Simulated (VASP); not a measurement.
Input of a VASP 6.6.1 run:

INCAR

```
PREC     = Accurate       # precision mode
ENCUT    = 600            # plane-wave cutoff, eV
EDIFF    = 1E-6           # SCF threshold, eV
ISMEAR   = -1             # smearing method
SIGMA    = 0.05           # smearing width, eV
LREAL    = F              # projectors in reciprocal space
LASPH    = T              # aspherical terms in the spheres
NELM     = 120            # most SCF steps
ALGO     = Normal         # electronic algorithm
ISIF     = 2              # what is computed and relaxed
LWAVE    = F              # write WAVECAR
LCHARG   = T              # write CHGCAR
GGA      = PE             # functional
LELF     = T              # ELF
LVHAR    = T            
NBANDS   = 16             # bands
GGA_COMPAT= F
```

KPOINTS

```
Automatic mesh
0
Gamma
  5 5 2
```

File POSCAR:

```
C
1.0
    2.4665665061      0.0000000000      0.0000000000
   -1.2332832531      2.1361092544      0.0000000000
    0.0000000000      0.0000000000      8.5267424969
C
4
Direct
    1.0000000000      1.0000000000      0.2500000000
    0.0000000000      0.0000000000      0.7500000000
    0.3333333333      0.6666666667      0.2500000000
    0.6666666667      0.3333333333      0.7500000000
```

Potentials or basis: VASP PAW PBE potentials, release 64 (C).

Launch:

```console
$ cat potpaw_PBE.64/C/POTCAR > POTCAR
$ mpirun -np 1 vasp_std > vasp.out
```

(1) Estimate the pressure.

Results:

(1) 0.2 GPa.

Caveat: the k points lie up to 0.59 Å⁻¹ apart; this functional lacks dispersion, which binds layers or chains, so the pressure and a relaxed spacing across them are unreliable.

The PBE single point behind this (4 atoms in its input) needed 10 s of wall time on one MPI rank of Intel Xeon (Emerald Rapids). The host was shared, so the time is rough.
